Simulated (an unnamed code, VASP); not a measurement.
One calculation of Ti, two programs

The input INCAR:

```
PREC = Accurate
ENCUT = 520
EDIFF = 1E-7
ISMEAR = 0
SIGMA = 0.15
LREAL = F
LASPH = T
NELM = 80
ALGO = Fast
ISIF = 2
LWAVE = F
LCHARG = F
GGA = PS
NBANDS = 32
```

File KPOINTS:

```
regular mesh
0
Gamma
  17 17 5
```

Contents of POSCAR:

```
Ti
1.0
   -1.6410000000      1.6410000000     -1.6410000000
   -1.6410000000     -1.6410000000      1.6410000000
    0.0000000000      6.7407766953      6.7407766953
Ti
4
Direct
    0.0000000000      0.0000000000      0.8520531475
    0.5000000000      0.5000000000      0.1217218782
    0.0000000000      0.0000000000      0.3651656347
    0.5000000000      0.5000000000      0.6086093911
```

Input for the unnamed code:

```yaml
crystal:
  lattice:
    - [-1.641, 1.641, -1.641]
    - [-1.641, -1.641, 1.641]
    - [0.0, 6.7407766953, 6.7407766953]
  atoms:
    - { symbol: Ti, position: [0.0, 0.0, 0.8520531475] }
    - { symbol: Ti, position: [0.5, 0.5, 0.1217218782] }
    - { symbol: Ti, position: [0.0, 0.0, 0.3651656347] }
    - { symbol: Ti, position: [0.5, 0.5, 0.6086093911] }
basis:
  ecutwfc: 420
kpoints:
  mp_grid: { grid: [17, 17, 5] }
hamiltonian:
  xc: pbesol
scf:
  occupations: { method: gaussian, width: 0.15 }
output:
  forces: true
  stress: true
  eigenvalues: true
```

Alike in both runs: task single point; functional PBEsol; k mesh 17 × 17 × 5; occupations gaussian, width 0.15 eV; no spin polarisation.

```csv
,VASP,unnamed code
version,VASP 6.6.1,unnamed code
potentials or method,"VASP PAW PBE potentials, release 64 (Ti_sv)","scalar-relativistic, plane waves, PAW"
plane-wave cutoff (eV),520,420
valence electrons in the cell,48,48
```

```csv
,VASP,unnamed code,unnamed code less VASP
gap on the k mesh at the Fermi level (eV),none,none,-
pressure (GPa),-8.8,-8.6,+0.16
"traceless stress, the component that is largest in VASP (GPa)",-0.59,-0.60,-0.008
rms of the force components (eV/Å),0.078,0.079,+0.0011
```

VASP's potentials were made for PBE, not for PBEsol. Atom by atom the forces differ by 0.001 eV/Å (rms over components). A gap of «none» marks a metal or a gap that the smearing closes.

Cost of the runs:

- unnamed code: 11 s of wall time on 2 threads of an Arm Neoverse V1, started by `dft run input.yaml --threads 2 --pin off --max-ram 5120MiB --backend cpu --events-out ev --progress --plain --runs-dir out`.

Each run was timed once on a host shared with other jobs, which can slow it. A run may also have computed things that aren't shown. The unnamed code was a development build.
